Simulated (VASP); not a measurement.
A run of VASP 6.6.1 is set up as follows.

File INCAR:

```
ALGO = Normal
EDIFF = 1E-7
EDIFFG = -0.02
ENCUT = 500
GGA = PS
GGA_COMPAT = False
IBRION = 2
ISIF = 3
ISMEAR = -1
LASPH = True
LCHARG = False
LMAXMIX = 6
LREAL = False
LWAVE = False
NELM = 200
NELMIN = 4
NSW = 80
PREC = Accurate
PSTRESS = 450.0
SIGMA = 0.1
```

KPOINTS

```
k-points
0
Gamma
  7 7 7
```

POSCAR

```
LaH3
1.0
    3.9406770000      0.0000000000      0.0000000000
    1.9703385000      3.4127263901      0.0000000000
    1.9703385000      1.1375754634      3.2175492970
La H
1 3
Direct
    0.0000000000      0.0000000000      0.0000000000
    0.5000000000      0.5000000000      0.5000000000
    0.7500000000      0.7500000000      0.7500000000
    0.2500000000      0.2500000000      0.2500000000
```

Potentials or basis: VASP PAW PBE potentials, release 64 (La, H).

Run with:

```bash
$ cat potpaw_PBE.64/La/POTCAR potpaw_PBE.64/H/POTCAR > POTCAR
$ mpirun -np 1 vasp_std > vasp.out
```

Problem. Estimate the relaxed cell.

Solution. a = 3.517 Å, b = 3.517 Å, c = 3.517 Å, α = 60.00°, β = 60.00°, γ = 60.00°.

Problem. Estimate the space group after relaxing (to 0.1 Å).

Solution. Fm-3m (No. 225).

Problem. Estimate the relaxed volume.

Solution. 7.69 Å³/atom.

The path:
```csv
step,energy change (eV),largest force (eV/Å),pressure (GPa),volume (Å³)
1,0.0000,0.0000,-3.28,43.27
2,3.2351,0.0000,95.34,25.90
3,1.1610,0.0000,44.55,30.83
4,1.2235,0.0000,46.22,30.61
5,1.1547,0.0000,44.39,30.85
6,1.1776,0.0000,45.00,30.77
```

Caveat: the cell is relaxed towards a set pressure, so the run minimises the enthalpy, not the energy; the volume moved by over 15 % at a fixed basis, so the end points are rough; the PAW data sets were made with another functional, which shifts forces and pressure a little.

Cost: the PBEsol cell relaxation behind this (4 atoms in its input) took 2.8 min on one MPI rank of Intel Xeon (Emerald Rapids). The host was shared with other jobs.
